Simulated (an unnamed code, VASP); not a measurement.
Two plane-wave programs on C

Contents of INCAR:

```
PREC = Accurate
ENCUT = 520
EDIFF = 1E-8
ISMEAR = -1
SIGMA = 0.03
LREAL = False
LASPH = True
NELM = 80
ALGO = Normal
ISIF = 2
LWAVE = False
LCHARG = False
GGA = PS
LEFG = True
NBANDS = 11
```

The input KPOINTS:

```
Automatic mesh
0
Gamma
  17 17 17
```

Contents of POSCAR:

```
C
1.0
    1.2114293613      0.6994190678      3.3017754180
   -1.2114293613      0.6994190678      3.3017754180
    0.0000000000     -1.3988381357      3.3017754180
C
2
Direct
    0.1640000000      0.1640000000      0.1640000000
    0.8360000000      0.8360000000      0.8360000000
```

Input for the unnamed code:

```yaml
crystal:
  lattice:
    - [1.2114293613, 0.6994190678, 3.301775418]
    - [-1.2114293613, 0.6994190678, 3.301775418]
    - [0.0, -1.3988381357, 3.301775418]
  atoms:
    - { symbol: C, position: [0.164, 0.164, 0.164] }
    - { symbol: C, position: [0.836, 0.836, 0.836] }
kpoints:
  mp_grid: { grid: [17, 17, 17] }
scf:
  occupations: { method: fermi_dirac, width: 0.03 }
hamiltonian:
  xc: pbesol
  pseudopotentials: { kind: paw }
output:
  forces: true
  stress: true
  eigenvalues: true
  efg: { contact_densities: true }
```

Change from the starting cell: volume scaled by 0.96, PAW files.

Alike in both runs: task electric field gradients; functional PBEsol; k mesh 17 × 17 × 17; occupations fermi-dirac, width 0.03 eV; no spin polarisation.

|  | VASP | unnamed code |
| --- | --- | --- |
| version | VASP 6.6.1 | unnamed code |
| potentials or method | VASP PAW PBE potentials, release 64 (C) | PAW with the unnamed code's default frozen-core files, scalar-relativistic |
| plane-wave cutoff (eV) | 520 | 420 |
| valence electrons in the cell | 8 | 8 |

```tsv
	VASP	unnamed code	unnamed code less VASP
pressure (GPa)	14.4	13.7	-0.74
traceless stress, the component that is largest in VASP (GPa)	-13.17	-12.37	+0.795
rms of the force components (eV/Å)	0.488	0.491	+0.0025
size of Vzz on the site where it differs most (V/Å²)	34.3	26.6	-7.78
```

VASP's potentials were made for PBE, not for PBEsol. Atom by atom the forces differ by 0.002 eV/Å (rms over components).

Cost of the runs:

|  | unnamed code | VASP |
| --- | --- | --- |
| wall time | 2.2 s | not given |
| run on | 1 thread | 1 core |
| processor | Intel Xeon 6975P-C (Granite Rapids) | AMD EPYC 9R45 (Zen 5) |
| launch command | `dft run input.yaml --threads 1 --pin off --max-ram 3072MiB --backend cpu --events-out ev --progress --plain --runs-dir out` | `mpirun -np 1 vasp_std > vasp.out` |

Each run was timed once on a host shared with other jobs, which can slow it. A run may also have computed things that aren't shown. The unnamed code was a development build.
